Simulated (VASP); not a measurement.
# Cd2HgTe3 (P3m1) in VASP: a series of runs, part 2 of 2

VASP 6.6.1. The steps go on from the part before.

### Step 3. Single point, PBE

INCAR

```
SYSTEM = Cd2HgTe3
  PREC = Accurate
  ENCUT = 520
  EDIFF = 1E-7
  ISMEAR = 0
  SIGMA = 0.1
  LREAL = .FALSE.
  LASPH = .TRUE.
  NELM = 100
  ALGO = Normal
  ISIF = 2
  LWAVE = .FALSE.
  LCHARG = .FALSE.
  GGA = PE
  NBANDS = 36
```

KPOINTS

```
Automatic mesh
0
G
  12 12 4
  0 0 0
```

POSCAR

```
Cd2HgTe3
1.0
    4.6899815199      0.0000000000      0.0000000000
   -2.3449907599      4.0616431395      0.0000000000
    0.0000000000      0.0000000000     11.4734978149
Cd Hg Te
2 1 3
Direct
    0.0000000000      0.0000000000      0.0005619744
    0.6666666667      0.3333333333      0.3333646580
    0.3333333333      0.6666666667      0.6666611018
    0.0000000000      0.0000000000      0.7506825430
    0.3333333333      0.6666666667      0.4156450144
    0.6666666667      0.3333333333      0.0830847084
```

Potentials or basis: VASP PAW PBE potentials, release 64 (Cd, Hg, Te).

Started as:

```bash
cat potpaw_PBE.64/Cd/POTCAR potpaw_PBE.64/Hg/POTCAR potpaw_PBE.64/Te/POTCAR > POTCAR
mpirun -np 1 vasp_std > vasp.out
```

OUTCAR:

```text
SYSTEM = Cd2HgTe3
   PREC = Accurate
   ENCUT = 520
   EDIFF = 1E-7
   ISMEAR = 0
   LREAL = .FALSE.
   LASPH = .TRUE.
   NELM = 100
   ISIF = 2
   GGA = PE

 ion  position               nearest neighbor table
   1  0.000  0.000  0.001-   4 2.87   6 2.87   6 2.87   6 2.87
   2  0.667  0.333  0.333-   5 2.87   5 2.87   5 2.87   6 2.87
   3  0.333  0.667  0.667-   4 2.87   4 2.87   4 2.87   5 2.88
   4  0.000  0.000  0.751-   1 2.87   3 2.87   3 2.87   3 2.87
   5  0.333  0.667  0.416-   2 2.87   2 2.87   2 2.87   3 2.88
   6  0.667  0.333  0.083-   1 2.87   1 2.87   1 2.87   2 2.87

  LATTYP: Found a hexagonal cell.
 ALAT       =     4.6899815199
 C/A-ratio  =     2.4463844402

  Lattice vectors:

 A1 = (   4.6899815199,   0.0000000000,   0.0000000000)
 A2 = (  -2.3449907599,   4.0616431395,   0.0000000000)
 A3 = (   0.0000000000,   0.0000000000,  11.4734978149)

Analysis of symmetry for initial positions (statically):
=====================================================================
 Subroutine PRICEL returns:
 Original cell was already a primitive cell.

[... 181 lines left out ...]
 cond. band min:       2.6193816334   @ k =   0.0000   0.0000   0.2500
 fundamental gap:      0.6420243180
 Fermi energy:         2.0505332948

 k-point     1 :       0.0000    0.0000    0.0000
  band No.  band energies     occupation
      1      -9.1138      2.00000
      2      -8.8165      2.00000
      3      -8.7537      2.00000
      4      -6.2464      2.00000
      5      -6.2464      2.00000
      6      -6.2174      2.00000
[... 925 lines left out ...]
     35       7.2345      0.00000
     36       7.2432      0.00000

 [... further k-points ...]

------------------------ aborting loop because EDIFF is reached ----------------------------------------

  FORCE on cell =-STRESS in cart. coord.  units (eV):
  Direction    XX          YY          ZZ          XY          YZ          ZX
  --------------------------------------------------------------------------------------
  -------------------------------------------------------------------------------------
  Total        0.1102318      0.1102318      0.1131049      0.0000000      0.0000000      0.0000000
  in kB        0.8080697      0.8080697      0.8291309      0.0000000      0.0000000      0.0000000
  external PRESSURE =       0.8150901 kB  Pullay stress =       0.0000000 kB

 VOLUME and BASIS-vectors are now :
 -----------------------------------------------------------------------------
  energy-cutoff  :      520.00
  volume of cell :      218.56
      direct lattice vectors                 reciprocal lattice vectors
     4.689981520  0.000000000  0.000000000     0.213220456  0.123102888  0.000000000
    -2.344990760  4.061643140  0.000000000     0.000000000  0.246205776  0.000000000
     0.000000000  0.000000000 11.473497815     0.000000000  0.000000000  0.087157379

 POSITION                                       TOTAL-FORCE (eV/Angst)
 -----------------------------------------------------------------------------------
      0.00000      0.00000      0.00645        -0.000000      0.000000      0.000233
      2.34499      1.35388      3.82486         0.000000     -0.000000      0.000488
     -0.00000      2.70776      7.64893         0.000000     -0.000000     -0.000117
      0.00000      0.00000      8.61295        -0.000000     -0.000000     -0.003423
     -0.00000      2.70776      4.76890         0.000000      0.000000      0.003495
      2.34499      1.35388      0.95327         0.000000     -0.000000     -0.000676
 -----------------------------------------------------------------------------------
    total drift:                                0.000001     -0.000000      0.000176

  FREE ENERGIE OF THE ION-ELECTRON SYSTEM (eV)
  ---------------------------------------------------
  free  energy   TOTEN  =       -13.2643355478 eV

  energy  without entropy=      -13.2638271936  energy(sigma->0) =      -13.26408137
```

stdout:

```text
POSCAR found type information on POSCAR CdHgTe
 POSCAR found :  3 types and       6 ions
 scaLAPACK will be used
 LDA part: xc-table for (Slater+PW92), standard interpolation
 POSCAR, INCAR and KPOINTS ok, starting setup
 FFT: planning ... GRIDC
 FFT: planning ... GRID_SOFT
 FFT: planning ... GRID
 WAVECAR not read
 entering main loop
```

It took 9.5 min on 1 thread of Intel Xeon Platinum 8259CL at 2.50GHz (Skylake/Cascade Lake), shared host; peak memory 0.69 GiB.

What came out:

* Free energy: -13.2643 eV
* Pressure: 0.1 GPa
* Largest force: 0.003 eV/Å
* Band gap on the k mesh: zero (filled and empty bands touch)

Forces on the atoms (eV/Å):
```
Cd   0.000  0.000  0.000
Cd   0.000  0.000  0.000
Hg   0.000  0.000  0.000
Te   0.000  0.000 -0.003
Te   0.000  0.000  0.003
Te   0.000  0.000 -0.001
```

Caveat: semilocal functionals underestimate gaps, and a narrow one can read as zero; spin-orbit coupling is left out, which moves the levels of the heavy elements.

The gap in the log of VASP goes by the Fermi energy; the results here count the filled bands.